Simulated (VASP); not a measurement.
Here is a VASP 6.6.1 calculation.

INCAR

```
SYSTEM = P
ALGO = Normal ; EDIFF = 1E-8
ENCUT = 400 ; GGA = PE
GGA_COMPAT = .FALSE. ; ISIF = 2
ISMEAR = -1 ; LASPH = .TRUE.
LCHARG = .FALSE. ; LEFG = .TRUE.
LREAL = .FALSE. ; LWAVE = .FALSE.
NBANDS = 8 ; NELM = 120
PREC = Accurate ; SIGMA = 0.03
```

KPOINTS

```
k-points
0
G
  11 11 11
  0 0 0
```

File POSCAR:

```
P
1.0
    2.4463354221      0.0000000000      0.0000000000
    0.0000000000      2.4463354221      0.0000000000
    0.0000000000      0.0000000000      2.4463354221
P
1
Direct
    0.0000000000      0.0000000000      0.0000000000
```

Potentials or basis: VASP PAW PBE potentials, release 64 (P).

The run is started by

```console
$ cat potpaw_PBE.64/P/POTCAR > POTCAR
$ mpirun -np 1 vasp_std > vasp.out
```

Q: What does it give for the pressure?

A: 0.1 GPa.

Caveat: without QUAD_EFG the Cq values of the log hold for a quadrupole moment of 1 mb, not for the nuclei.

Timing: the VASP run behind this took 2.8 s (wall time) on one MPI rank of Intel Xeon 8259CL. The host was shared with other jobs, which can slow a run.
